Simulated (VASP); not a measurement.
SnO: single point with LDA

Crystal: SnO.

```
Sn O
1.0
     3.35500    0.00000    0.00000
     0.00000    5.67410    0.00000
     0.00000    0.00000    4.22197
Sn O
2 2
Cartesian
  3.3206 1.2755 2.1592
  1.6813 4.3341 0.0814
  0.0057 5.0601 3.1155
  1.6586 0.6185 1.0399
```

| Item | Value |
| --- | --- |
| Program | VASP 6.6.1 |
| Task | single point |
| Functional | LDA |
| Potentials or basis | VASP PAW LDA potentials, release 64 (Sn_d, O) |
| Cutoff | 600 eV |
| k mesh | 4 × 2 × 3 |
| Occupations | gaussian, width 0.01 eV |
| Spin | no spin polarisation |

- Pressure: -4.7 GPa
- Largest force: 0.872 eV/Å
- Band gap on the k mesh: 1.61 eV (least direct gap 2.39 eV)

Forces in eV/Å, atoms in the order of the input:
```
Sn   0.135 -0.055  0.146
Sn  -0.022  0.800 -0.346
O   -0.073 -0.142  0.436
O   -0.041 -0.603 -0.237
```

Stress tensor (GPa, compression positive):
```
-5.37  0.42  0.22
 0.42 -4.51  0.36
 0.22  0.36 -4.09
```

Levels at points of the mesh, in eV from the valence-band top:
```
           k point  band 16  band 17  band 18  band 19  band 20  band 21  band 22  band 23  band 24  band 25
(0.00, 0.00, 0.00)    -3.93    -3.54    -2.71    -2.09     0.00     2.54     3.08     5.64     5.93     7.74
(0.50, 0.00, 0.00)    -4.52    -2.66    -2.60    -1.36    -1.14     2.32     2.79     5.29     5.60     6.26
(0.00, 0.50, 0.00)    -4.07    -3.90    -2.73    -1.65    -1.36     3.21     3.85     4.75     4.91     6.82
(0.50, 0.50, 0.00)    -4.38    -2.71    -2.69    -1.03    -0.80     1.71     1.99     6.05     6.36     6.94
```

Wall time 32 s on 1 thread of Intel Xeon 8481C, with other jobs on the host, peak memory 0.19 GiB.

Caveat: the k points lie up to 0.55 Å⁻¹ apart; spin-orbit coupling is left out, which moves the levels of the heavy elements. A k mesh can miss the band edges.
